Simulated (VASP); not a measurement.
Input of a VASP 6.6.1 run:

File INCAR:

```
SYSTEM = HCl
ALGO = Normal ; EDIFF = 1E-6
ENCUT = 400 ; GGA = PE
GGA_COMPAT = .False. ; ISIF = 2
ISMEAR = -1 ; IVDW = 12
LASPH = .True. ; LCHARG = .True.
LELF = .True. ; LREAL = .False.
LVHAR = .True. ; LWAVE = .False.
NBANDS = 36 ; NELM = 120
PREC = Accurate ; SIGMA = 0.02
```

The input KPOINTS:

```
k-points
0
Gamma
  1 1 1
  0 0 0
```

The input POSCAR:

```
HCl
1.0
    6.7386640000      0.0000000000      0.0000000000
    0.0000000000      6.7386640000      0.0000000000
    0.0000000000      0.0000000000      6.7386640000
Cl H
6 6
Direct
    0.0382716812      1.0542445802      1.0724677770
    1.3049322536      0.7815050580      0.5581966989
    0.4398349584      0.3612882316      0.8261875054
    0.5418136295      0.1547487751      0.2781263467
    0.9028347459      0.1058221630      0.6234321818
    0.7558768326      0.5072815620      0.1917442389
    0.2086021799      1.1507919077      1.1336520117
    1.2577864099      0.9751636229      0.5541454508
    0.3964435680      0.3587357969      0.6315643576
    0.4510537994      0.0006232689      0.3772854679
    0.8141821584      0.0754155423      0.4472399870
    0.6102841750      0.5844927125      0.2537743387
```

Potentials or basis: VASP PAW PBE potentials, release 64 (Cl, H).

The run is started by

```console
$ cat potpaw_PBE.64/Cl/POTCAR potpaw_PBE.64/H/POTCAR > POTCAR
$ mpirun -np 1 vasp_gam > vasp.out
```

Q: Estimate the dispersion energy per atom.

A: -0.064 eV.

Q: Predict the pressure.

A: -0.1 GPa.

Forces in eV/Å, atoms in the order of the input:
```
Cl   1.961  0.802  0.733
Cl  -0.063  1.224 -0.121
Cl  -0.334  0.003 -1.538
Cl  -1.159 -1.526  0.937
Cl  -0.530 -0.129 -1.163
Cl   3.676 -1.093 -1.517
H   -1.679 -0.986 -0.695
H   -0.232 -1.248  0.300
H    0.277 -0.012  1.389
H    0.728  0.842 -0.852
H    0.568  0.327  1.137
H   -3.213  1.796  1.390
```

Caveat: the k points lie up to 0.93 Å⁻¹ apart, too coarse for converged energies, forces and pressures; the atoms stand as in a frame of molecular dynamics.

Timing: the PBE+D3(BJ) single point behind this (12 atoms in its input) took 21 s on one MPI rank of Intel Xeon 8481C. The host was shared with other jobs, which can slow a run.
